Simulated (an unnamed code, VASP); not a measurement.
# Two plane-wave programs on NiO

File INCAR:

```
ALGO     = Normal         # electronic algorithm
EDIFF    = 1E-6           # SCF threshold, eV
ENCUT    = 700            # plane-wave cutoff, eV
GGA      = CA             # functional
GGA_COMPAT= False        
ISIF     = 2              # what is computed and relaxed
ISMEAR   = -1             # smearing method
ISPIN    = 2              # spin polarisation
LASPH    = True           # aspherical terms in the spheres
LCHARG   = False          # write CHGCAR
LDAU     = True           # DFT+U
LDAUJ    = 0 0          
LDAUL    = 2 -1           # shell
LDAUPRINT= 1            
LDAUTYPE = 2            
LDAUU    = 6.2 0          # U, eV
LMAXMIX  = 4              # l up to which the mixer works
LORBIT   = 11             # projections on sites
LREAL    = False          # projectors in reciprocal space
LWAVE    = False          # write WAVECAR
MAGMOM   = 2 0            # initial moments
NBANDS   = 23             # bands
NELM     = 200            # most SCF steps
PREC     = Accurate       # precision mode
SIGMA    = 0.1            # smearing width, eV
```

File KPOINTS:

```
k-points
0
Gamma
  8 8 8
```

Contents of POSCAR:

```
NiO
1.0
    0.0000000000      2.1004800000      2.1004800000
    2.1004800000      0.0000000000      2.1004800000
    2.1004800000      2.1004800000      0.0000000000
Ni O
1 1
Direct
    0.0000000000      0.0000000000      0.0000000000
    0.5000000000      0.5000000000      0.5000000000
```

Input for the unnamed code:

```yaml
crystal:
  lattice:
    - [0.0, 2.10048, 2.10048]
    - [2.10048, 0.0, 2.10048]
    - [2.10048, 2.10048, 0.0]
  atoms:
    - { symbol: Ni, position: [0.0, 0.0, 0.0], spin: 2.0 }
    - { symbol: O, position: [0.5, 0.5, 0.5] }
magnetization:
  spin_polarized: true
hamiltonian:
  xc: lda
  pseudopotentials: { kind: paw }
  hubbard: { sites: [{ species: Ni, l: d, u_eff: 6.2 }] }
basis:
  ecutwfc: 420
kpoints:
  mp_grid: { grid: [8, 8, 8] }
scf:
  occupations: { method: fermi_dirac, width: 0.1 }
  lower_state_search: "off"
  algorithm: density_mixing
  max_iter: 100
  mixing: { algorithm: broyden, ndim: 2, beta: 0.3, preconditioner: none }
output:
  forces: true
  stress: true
```

Alike in both runs: task single point; functional LDA; k mesh 8 × 8 × 8; occupations fermi-dirac, width 0.1 eV; collinear spin; Hubbard terms Ni d U = 6.2 eV.

```csv
,VASP,unnamed code
version,VASP 6.6.1,unnamed code
potentials or method,"VASP PAW LDA potentials, release 64 (Ni_sv_GW, O)","PAW, plane waves, scalar-relativistic"
plane-wave cutoff (eV),700,420
valence electrons in the cell,24,24
```

```csv
,VASP,unnamed code,unnamed code less VASP
pressure (GPa),-11.4,-8.8,+2.68
net moment per atom (μB),1.00,1.00,0.000
size of the moment on the site where the two differ most (μB),1.76,1.69,-0.066
```

LDA's correlation is that of Perdew and Zunger in VASP and of Perdew and Wang (1992) in the unnamed code. Site moments also hang on the region over which each program counts them. The programs project onto different local orbitals, so the same U acts differently, and such runs can settle in different states. The unnamed code's warnings: stability check not made.

Time and hardware:

|  | unnamed code | VASP |
| --- | --- | --- |
| wall time | 1.3 s | not given |
| run on | 2 threads | 1 core |
| processor | Intel Xeon 6975P-C (Granite Rapids) | AMD EPYC 7R13 (Zen 3) |
| launch command | `dft run input.yaml --threads 2 --pin off --max-ram 5120MiB --backend cpu --events-out ev --progress --plain --runs-dir out` | `mpirun -np 1 vasp_std > vasp.out` |

Each time is that of a single run on a host shared with other jobs, which can slow it. A run may also have computed things that aren't shown. The unnamed code was a development build. These times show the scale of the cost.
